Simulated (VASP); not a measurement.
A run of VASP 6.6.1:

File POSCAR:

```
Al3GaSb4
1.0
    6.2882132697      0.0000000000      0.0000000000
    0.0000000000      6.2882132697      0.0000000000
    0.0000000000      0.0000000000      6.2882132697
Al Sb Ga
3 4 1
Direct
    0.5000000000      0.0000000000      0.0000000000
    0.0000000000      0.5000000000      0.0000000000
    0.0000000000      0.0000000000      0.5000000000
    0.7494992799      0.2505007201      0.2505007201
    0.2505007201      0.7494992799      0.2505007201
    0.2505007201      0.2505007201      0.7494992799
    0.7494992799      0.7494992799      0.7494992799
    0.5000000000      0.5000000000      0.5000000000
```

File INCAR.step1:

```
SYSTEM = Al3GaSb4
ALGO = Normal
EDIFF = 1E-5
ENCUT = 550
GGA = PE
GGA_COMPAT = .FALSE.
ISMEAR = 0
LASPH = .TRUE.
LCHARG = .FALSE.
LREAL = .FALSE.
LWAVE = .TRUE.
NBANDS = 31
NELM = 120
PREC = Accurate
SIGMA = 0.01
```

File INCAR.step2:

```
SYSTEM = Al3GaSb4
ALGO = Normal
EDIFF = 1E-6
ENCUT = 550
GGA_COMPAT = .FALSE.
ISIF = 2
ISMEAR = 0
ISTART = 1
LASPH = .TRUE.
LCHARG = .FALSE.
LMIXTAU = .TRUE.
LREAL = .FALSE.
LWAVE = .FALSE.
METAGGA = R2SCAN
NBANDS = 31
NELM = 120
PREC = Accurate
SIGMA = 0.01
```

File KPOINTS:

```
k-points
0
G
  4 4 4
  0 0 0
```

Potentials or basis: VASP PAW PBE potentials, release 64 (Al, Sb, Ga_d).

The run is started by

```bash
$ cat potpaw_PBE.64/Al/POTCAR potpaw_PBE.64/Sb/POTCAR potpaw_PBE.64/Ga_d/POTCAR > POTCAR
$ cp INCAR.step1 INCAR
$ mpirun -np 1 vasp_std > vasp.out
$ cp INCAR.step2 INCAR
$ mpirun -np 1 vasp_std > vasp.out
```

Hardware: 1 thread of Intel Xeon 8481C, with other jobs on the host.

Q: How long does it take, and how much memory?

A: It took 6.1 min on 1 thread of Intel Xeon 8481C, on a shared host, peak memory 0.41 GiB. Counts: k points 10.
